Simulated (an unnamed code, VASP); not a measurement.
# One calculation of H2S, two programs

The input INCAR:

```
PREC     = Accurate       # precision mode
ENCUT    = 1000           # plane-wave cutoff, eV
EDIFF    = 1E-6           # SCF threshold, eV
ISMEAR   = 0              # smearing method
SIGMA    = 0.005          # smearing width, eV
LREAL    = F              # projectors in reciprocal space
LASPH    = T              # aspherical terms in the spheres
NELM     = 120            # most SCF steps
ALGO     = Normal         # electronic algorithm
ISIF     = 2              # what is computed and relaxed
LWAVE    = F              # write WAVECAR
LCHARG   = F              # write CHGCAR
GGA      = PE             # functional
NBANDS   = 11             # bands
GGA_COMPAT= F            
NELMDL   = -8
```

KPOINTS

```
Automatic mesh
0
Gamma
  1 1 1
```

POSCAR

```
H2S
1.0
   12.3255669104      0.0000000000      0.0000000000
    0.0000000000     12.8255669104      0.0000000000
    0.0000000000      0.0000000000     13.3255669104
S H
1 2
Direct
    0.5294691500      0.5110600700      0.4594833100
    0.5162436300      0.4312875900      0.5244762600
    0.4663476000      0.5742980600      0.5158113300
```

Input for the unnamed code:

```yaml
crystal:
  lattice:
    - [12.3255669104, 0.0, 0.0]
    - [0.0, 12.8255669104, 0.0]
    - [0.0, 0.0, 13.3255669104]
  atoms:
    - { symbol: S, position: [0.52946915, 0.51106007, 0.45948331] }
    - { symbol: H, position: [0.51624363, 0.43128759, 0.52447626] }
    - { symbol: H, position: [0.4663476, 0.57429806, 0.51581133] }
hamiltonian:
  xc: pbe
kpoints:
  mp_grid: { grid: [1, 1, 1] }
scf:
  occupations: { method: gaussian, width: 0.005 }
  max_iter: 140
  lower_state_search: "off"
output:
  forces: true
```

Alike in both runs: task single point; functional PBE; k mesh 1 × 1 × 1; occupations gaussian, width 0.005 eV; no spin polarisation.

|  | VASP | unnamed code |
| --- | --- | --- |
| version | VASP 6.6.1 | unnamed code |
| potentials or method | VASP PAW PBE potentials, release 64 (S, H_h) | scalar-relativistic, plane waves, PAW |
| plane-wave cutoff (eV) | 1000 | 420 |
| valence electrons in the cell | 8 | 8 |

```csv
,VASP,unnamed code,unnamed code less VASP
rms of the force components (eV/Å),0.044,0.016,-0.0280
```

Atom by atom the forces differ by 0.055 eV/Å (rms over components).

Time and hardware:

|  | unnamed code | VASP |
| --- | --- | --- |
| wall time | 1.7 s | not given |
| run on | 2 threads | 1 core |
| processor | AMD EPYC 7R13 (Zen 3) | Intel Xeon Platinum 8259CL (Skylake/Cascade Lake) |
| GPUs | 1 NVIDIA H100 GPU | none |
| launch command | not recorded | `mpirun -np 1 vasp_gam > vasp.out` |

Each run was timed once on a host shared with other jobs, which can slow it. A run may also have computed things that aren't shown. The unnamed code was a development build.
